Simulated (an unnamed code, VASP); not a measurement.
CdSe in VASP and in the unnamed code

Contents of INCAR:

```
PREC = Accurate ; ENCUT = 520
EDIFF = 1E-7 ; ISMEAR = -1
SIGMA = 0.02 ; LREAL = False
LASPH = True ; NELM = 80
ALGO = Normal ; ISIF = 2
LWAVE = False ; LCHARG = True
GGA = PE ; LELF = True
LVHAR = True ; NBANDS = 26
```

The input KPOINTS:

```
regular mesh
0
Gamma
  12 12 4
```

POSCAR

```
CdSe
1.0
    4.3407184386      0.0000000000      0.0000000000
   -2.1703592193      3.7591724385      0.0000000000
    0.0000000000      0.0000000000      6.9436235693
Cd Se
2 2
Direct
    0.3333333333      0.6666666667      0.0023317363
    0.6666666667      0.3333333333      0.5023317363
    0.3333333333      0.6666666667      0.3826682637
    0.6666666667      0.3333333333      0.8826682637
```

Input for the unnamed code:

```yaml
crystal:
  lattice:
    - [4.3407184386, 0.0, 0.0]
    - [-2.1703592193, 3.7591724385, 0.0]
    - [0.0, 0.0, 6.9436235693]
  atoms:
    - { symbol: Cd, position: [0.3333333333, 0.6666666667, 0.0023317363] }
    - { symbol: Cd, position: [0.6666666667, 0.3333333333, 0.5023317363] }
    - { symbol: Se, position: [0.3333333333, 0.6666666667, 0.3826682637] }
    - { symbol: Se, position: [0.6666666667, 0.3333333333, 0.8826682637] }
kpoints:
  mp_grid: { grid: [12, 12, 4] }
  band_path:
    path:
      - [0.0, 0.0, 0.0]
      - [0.5, 0.0, 0.0]
      - [0.3333333333, 0.3333333333, 0.0]
      - [0.0, 0.0, 0.5]
      - [0.5, 0.0, 0.5]
      - [0.3333333333, 0.3333333333, 0.5]
    npoints: 1
hamiltonian:
  xc: pbe
scf:
  occupations: { method: fermi_dirac, width: 0.02 }
  n_extra_bands: 5
output:
  forces: true
  stress: true
  eigenvalues: true
```

Change from the starting cell: uniaxial_z strain -1.9%.

Alike in both runs: task single point; functional PBE; k mesh 12 × 12 × 4; occupations fermi-dirac, width 0.02 eV; no spin polarisation.

|  | VASP | unnamed code |
| --- | --- | --- |
| version | VASP 6.6.1 | unnamed code |
| potentials or method | VASP PAW PBE potentials, release 64 (Cd, Se) | plane waves, PAW |
| plane-wave cutoff (eV) | 520 | 420 |
| valence electrons in the cell | 36 | 72 |

The unnamed code gave:

| Item | Value |
| --- | --- |
| pressure (GPa) | 2.5 |
| traceless stress, the component that is largest in VASP (GPa) | 0.55 |

**Question.** Which values does VASP return?

**Answer.** Pressure (GPa): 2.8; traceless stress, the component that is largest in VASP (GPa): 0.56.

VASP's potentials hold 36 valence electrons a cell and the unnamed code's 72, so a difference there can come from the potentials and not from the codes.

Time and hardware:

|  | VASP | unnamed code |
| --- | --- | --- |
| wall time | not given | 6.5 s |
| run on | 1 core | 4 threads |
| processor | Intel Xeon Platinum 8488C (Sapphire Rapids) | Arm Neoverse V2 |
| launch command | `mpirun -np 1 vasp_std > vasp.out` | `dft run input.yaml --threads 4 --pin off --max-ram 4608MiB --backend cpu --events-out ev --progress --plain --runs-dir out` |

Each time is that of a single run on a host shared with other jobs, which can slow it. A run may also have computed things that aren't shown. The unnamed code was a development build. These times show the scale of the cost.
